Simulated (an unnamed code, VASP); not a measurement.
## One calculation of Ta3Sb4, two programs

```xyz
7
Lattice="4.3295 0.0000 0.0000 -2.1647 3.7495 0.0000 0.0000 0.0000 13.4214" Properties=species:S:1:pos:R:3 pbc="T T T"
Ta    0.0000    0.0000   10.0661
Ta    0.0000    0.0000    3.3554
Ta    0.0000    0.0000    0.0000
Sb    0.0000    2.4996   11.7438
Sb    0.0000    2.4996    5.0330
Sb    2.1647    1.2498    1.6777
Sb    2.1647    1.2498    8.3884
```

Change from the starting cell: ordered vacancies on the cation sites of nickel arsenide (P-3m1, No. 164).

Alike in both runs: task relaxation of cell and atoms; functional PBE; k mesh 6 × 6 × 2; occupations gaussian, width 0.1 eV; no spin polarisation.

```csv
,VASP,unnamed code
version,VASP 6.6.1,unnamed code
potentials or method,"VASP PAW PBE potentials, release 64 (Ta_pv, Sb)","scalar-relativistic, plane waves, PAW"
plane-wave cutoff (eV),600,420
valence electrons in the cell,53,99
```

VASP gave:

- gap on the k mesh at the Fermi level, each at its own relaxed structure (eV): none
- relaxed volume (Å³/atom): 22.21
- relaxed length of the cell vector where the two differ most in proportion (Å): 14.426

Estimate the unnamed code's values.

gap on the k mesh at the Fermi level, each at its own relaxed structure (eV): none; relaxed volume (Å³/atom): 22.23; relaxed length of the cell vector where the two differ most in proportion (Å): 14.440.

A gap of «none» marks a metal or a gap that the smearing closes. VASP's potentials hold 53 valence electrons a cell and the unnamed code's 99, so a difference there can come from the potentials and not from the codes.

Neither program's run includes spin-orbit coupling. Noted on VASP's run: the volume moved by over 15 %.

Time and hardware:

- unnamed code: 196 s of wall time on 1 thread of an Intel Xeon at 2.5 GHz (Skylake/Cascade Lake), started by `dft run input.yaml --threads 1 --pin off --max-ram 2560MiB --backend cpu --events-out ev --progress --plain --runs-dir out`.

Each run was timed once on a host shared with other jobs, which can slow it. The unnamed code's time covers its whole relaxation, of 11 steps. The unnamed code was a development build.
